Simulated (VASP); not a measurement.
TlH3: single point with PBE

TlH3:

```
Tl H
1.0
     2.53907    4.39779    0.00000
    -2.53907    4.39779    0.00000
     0.00000   -2.93186    4.49066
Tl H
2 6
Cartesian
  0.0000 0.0000 0.0000
  0.0000 2.9319 2.2453
  0.6500 4.3978 3.3680
  -1.5945 2.7618 3.3680
  0.9445 1.6360 3.3680
  -0.6500 1.4659 1.1227
  1.5945 3.1019 1.1227
  -0.9445 4.2277 1.1227
```

```yaml
Program: VASP 6.6.1
Task: single point
Functional: PBE
Potentials_or_basis: VASP PAW PBE potentials, release 64 (Tl_d, H)
Cutoff: 500 eV
k_mesh: 8 × 8 × 8
Occupations: fermi-dirac, width 0.1 eV
Spin: no spin polarisation
Dipole_correction: no
Further_INCAR_settings: ALGO = Normal; EDIFF = 1e-06; NBANDS = 26
```

* Pressure: 3.2 GPa
* Largest force: 0.037 eV/Å
* Band gap on the k mesh: zero (bands 16 and 17 overlap by 1.01 eV)

Forces in eV/Å, atoms in the order of the input:
```
Tl   0.000  0.000  0.000
Tl   0.000  0.000  0.000
H   -0.037  0.000  0.000
H    0.018 -0.032  0.000
H    0.018  0.032  0.000
H    0.037  0.000  0.000
H   -0.018  0.032  0.000
H   -0.018 -0.032  0.000
```

Stress tensor (GPa, compression positive):
```
2.81 0.00 0.00
0.00 2.81 0.00
0.00 0.00 3.97
```

Levels at points of the mesh, in eV from the Fermi level:
```csv
k point,band 14,band 15,band 16,band 17,band 18,band 19
"(0.00, 0.00, 0.00)",-3.58,-3.58,0.37,0.37,3.55,3.55
"(0.50, 0.00, 0.00)",-2.40,-2.20,-2.20,0.62,0.62,5.58
"(0.50, 0.50, 0.00)",-4.41,-4.36,0.32,3.81,4.91,5.00
"(0.00, 0.00, 0.50)",-2.11,-2.11,-2.11,0.95,0.95,6.68
```

It took 2.7 min on 1 thread of Intel Xeon 8481C, on a shared host, peak memory 0.32 GiB.

Caveat: the cell stands under pressure; spin-orbit coupling is left out, which moves the levels of the heavy elements.
